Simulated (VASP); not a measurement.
A run of VASP 6.6.1 is set up as follows.

Contents of INCAR:

```
PREC     = Accurate       # precision mode
ENCUT    = 600            # plane-wave cutoff, eV
EDIFF    = 1E-6           # SCF threshold, eV
ISMEAR   = -1             # smearing method
SIGMA    = 0.1            # smearing width, eV
LREAL    = F              # projectors in reciprocal space
LASPH    = T              # aspherical terms in the spheres
NELM     = 120            # most SCF steps
ALGO     = Normal         # electronic algorithm
ISIF     = 2              # what is computed and relaxed
LWAVE    = F              # write WAVECAR
LCHARG   = F              # write CHGCAR
GGA      = RE             # functional
NBANDS   = 14             # bands
GGA_COMPAT= F
```

Contents of KPOINTS:

```
Automatic mesh
0
Gamma
  10 10 10
```

Contents of POSCAR:

```
Re
1.0
    0.0000000000      2.8351881530      2.8351881530
    2.8351881530      0.0000000000      2.8351881530
    2.8351881530      2.8351881530      0.0000000000
Re
2
Direct
    0.1250000000      0.1250000000      0.1250000000
    0.8750000000      0.8750000000      0.8750000000
```

Potentials or basis: VASP PAW PBE potentials, release 64 (Re).

Run with:

```sh
$ cat potpaw_PBE.64/Re/POTCAR > POTCAR
$ mpirun -np 1 vasp_std > vasp.out
```

Task: Estimate the pressure.

Result: -1.5 GPa.

Task: Predict the band gap on the k mesh.

Result: Zero (bands 7 and 8 overlap by 1.17 eV).

Caveat: the PAW data sets were made with another functional, which shifts forces and pressure a little; spin-orbit coupling is left out, which moves the levels of the heavy elements.

Timing: the revPBE single point behind this (2 atoms in its input) took 22 s (wall time) on one MPI rank of Intel Xeon 8481C. The host was shared with other jobs.
